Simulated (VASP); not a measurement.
A run of VASP 6.6.1 is set up as follows.

File INCAR:

```
SYSTEM = TePt
  ALGO = Normal
  EDIFF = 1E-6
  ENCUT = 520
  GGA = CA
  ISIF = 2
  ISMEAR = 0
  ISPIN = 2
  LASPH = .TRUE.
  LCHARG = .TRUE.
  LELF = .TRUE.
  LMAXMIX = 4
  LORBIT = 11
  LREAL = .FALSE.
  LVHAR = .TRUE.
  LWAVE = .FALSE.
  MAGMOM = 0 0 0.312 0.312
  NBANDS = 28
  NELM = 150
  NUPDOWN = 0.625
  PREC = Accurate
  SIGMA = 0.15
```

The input KPOINTS:

```
k-points
0
G
  12 12 8
  0 0 0
```

POSCAR

```
TePt
1.0
    4.2535368066      0.0000000000      0.0000000000
   -2.1267684033      3.6836709304      0.0000000000
    0.0000000000      0.0000000000      5.5764926886
Te Pt
2 2
Direct
    0.3333333333      0.6666666667      0.2500000000
    0.6666666667      0.3333333333      0.7500000000
    0.0000000000      0.0000000000      0.0000000000
    0.0000000000      0.0000000000      0.5000000000
```

Potentials or basis: VASP PAW LDA potentials, release 64 (Te, Pt).

Command:

```bash
$ cat potpaw_LDA.64/Te/POTCAR potpaw_LDA.64/Pt/POTCAR > POTCAR
$ mpirun -np 1 vasp_std > vasp.out
```

(1) Estimate the pressure.

Answers

(1) -4.8 GPa.

Caveat: the cell stands under tension; the total moment is fixed, so each spin has its own Fermi level and the state may be an excited one.

The LDA single point behind this (4 atoms in its input) needed 8.5 min on one MPI rank of Intel Xeon 8259CL. The host was shared with other jobs, which can slow a run.
